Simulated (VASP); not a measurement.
The system is NiO.

```
CELL_PARAMETERS angstrom
0.00000 2.08590 2.08590
2.08590 0.00000 2.08590
2.08590 2.08590 0.00000
ATOMIC_POSITIONS crystal
Ni 0.00000 0.00000 0.00000
O 0.50000 0.50000 0.50000
```

Base run:

* Program: VASP 6.6.1
* Functional: r2SCAN
* Dispersion: D4
* Potentials or basis: VASP PAW PBE potentials, release 64 (Ni_sv_GW, O)
* Cutoff: 770 eV
* k mesh: 11 × 11 × 11
* Occupations: fermi-dirac, width 0.05 eV
* Spin: collinear spin, ferromagnetic start
* Starting moments: [1.0, 0.0] μB

Its results: band gap on the k mesh 0.84 eV (least direct gap 1.81 eV); pressure 0.6 GPa; net moment 2.00 μB per cell; site moments Ni +1.70; O +0.27 μB.

The run is repeated on the same cell with these changes: occupations from fermi-dirac, width 0.05 eV to fermi-dirac, width 0.1 eV; hubbard terms from none to Ni d U = 5.0 eV. What comes out?

Band gap on the k mesh 2.96 eV (least direct gap 4.38 eV); pressure 3.6 GPa; net moment 2.00 μB per cell; site moments Ni +1.81; O +0.16 μB.

Caveats: the PAW data sets were made with another functional, which shifts forces and pressure a little; an odd mesh through Γ misses points on the zone boundary, where band edges can lie; a cell with one magnetic atom can't hold antiferromagnetic order, which such compounds often take; the cell stands under pressure (at least some runs).

Wall time of the runs with 2 atoms in the input: r2SCAN+D4+U single point, 4.4 min on one MPI rank of Intel Xeon Platinum 8559C (Emerald Rapids); r2SCAN+D4 single point, 7.3 min on one MPI rank of Intel Xeon Platinum 8375C (Ice Lake). Launch command: `mpirun -np 1 vasp_std > vasp.out`. The times give a sense of scale, and aren't a controlled comparison. The hosts were shared, so the times are rough.
